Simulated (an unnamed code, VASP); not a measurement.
FeS2: VASP beside the unnamed code

Contents of INCAR:

```
SYSTEM = FeS2
PREC = Accurate ; ENCUT = 600
EDIFF = 1E-6 ; ISMEAR = -1
SIGMA = 0.02 ; LREAL = .False.
LASPH = .True. ; NELM = 120
ALGO = Normal ; ISIF = 2
LWAVE = .False. ; LCHARG = .True.
GGA = PE ; LELF = .True.
LVHAR = .True. ; NBANDS = 29
GGA_COMPAT = .False.
```

Contents of KPOINTS:

```
Automatic mesh
0
Gamma
  6 6 8
  0 0 0
```

POSCAR

```
FeS2
1.0
    4.4308097358      0.0000000000      0.0000000000
    0.0000000000      5.4005600319      0.0000000000
    0.0000000000      0.0000000000      3.3792372752
Fe S
2 4
Direct
    0.5000000000      0.5000000000      0.5000000000
    0.0000000000      0.0000000000      0.0000000000
    0.2990462953      0.8778423373      0.5000000000
    0.7009537047      0.1221576627      0.5000000000
    0.2009537047      0.3778423373      0.0000000000
    0.7990462953      0.6221576627      0.0000000000
```

Input for the unnamed code:

```yaml
crystal:
  lattice:
    - [4.4308097358, 0.0, 0.0]
    - [0.0, 5.4005600319, 0.0]
    - [0.0, 0.0, 3.3792372752]
  atoms:
    - { symbol: Fe, position: [0.5, 0.5, 0.5] }
    - { symbol: Fe, position: [0.0, 0.0, 0.0] }
    - { symbol: S, position: [0.2990462953, 0.8778423373, 0.5] }
    - { symbol: S, position: [0.7009537047, 0.1221576627, 0.5] }
    - { symbol: S, position: [0.2009537047, 0.3778423373, 0.0] }
    - { symbol: S, position: [0.7990462953, 0.6221576627, 0.0] }
kpoints:
  mp_grid: { grid: [6, 6, 8] }
  band_path:
    path:
      - [[0.0, 0.0, 0.0], [0.5, 0.0, 0.0], [0.5, 0.5, 0.0], [0.0, 0.5, 0.0], [0.0, 0.0, 0.0], [0.0, 0.0, 0.5], [0.5, 0.0, 0.5], [0.5, 0.5, 0.5], [0.0, 0.5, 0.5], [0.0, 0.0, 0.5]]
      - [[0.5, 0.0, 0.0], [0.5, 0.0, 0.5]]
      - [[0.0, 0.5, 0.0], [0.0, 0.5, 0.5]]
      - [[0.5, 0.5, 0.0], [0.5, 0.5, 0.5]]
    npoints: 10
hamiltonian:
  xc: pbe
scf:
  occupations: { method: fermi_dirac, width: 0.02 }
  n_extra_bands: 5
output:
  forces: true
  stress: true
  eigenvalues: true
```

Alike in both runs: task single point; functional PBE; k mesh 6 × 6 × 8; occupations fermi-dirac, width 0.02 eV; no spin polarisation.

```csv
,VASP,unnamed code
version,VASP 6.6.1,unnamed code
potentials or method,"VASP PAW PBE potentials, release 64 (Fe, S)","plane waves, PAW"
plane-wave cutoff (eV),600,420
valence electrons in the cell,40,56
```

```tsv
	VASP	unnamed code	unnamed code less VASP
gap on the k mesh at the Fermi level (eV)	0.89	0.91	+0.020
pressure (GPa)	0.9	0.8	-0.11
traceless stress, the component that is largest in VASP (GPa)	-0.22	-0.37	-0.148
rms of the force components (eV/Å)	0.120	0.157	+0.0378
```

Atom by atom the forces differ by 0.038 eV/Å (rms over components). The functional is the same, so the differences come from potentials, cutoffs and numerics. VASP's potentials hold 40 valence electrons a cell and the unnamed code's 56, so a difference there can come from the potentials and not from the codes.

Cost of the runs:

- unnamed code: 5.6 s of wall time on 4 threads of an Arm Neoverse V2, started by `dft run input.yaml --threads 4 --pin off --max-ram 7372MiB --backend cpu --events-out ev --progress --plain --runs-dir out`.

Each time is that of a single run on a host shared with other jobs, which can slow it. A time includes anything else that the run computed. The unnamed code was a development build. These times show the scale of the cost.
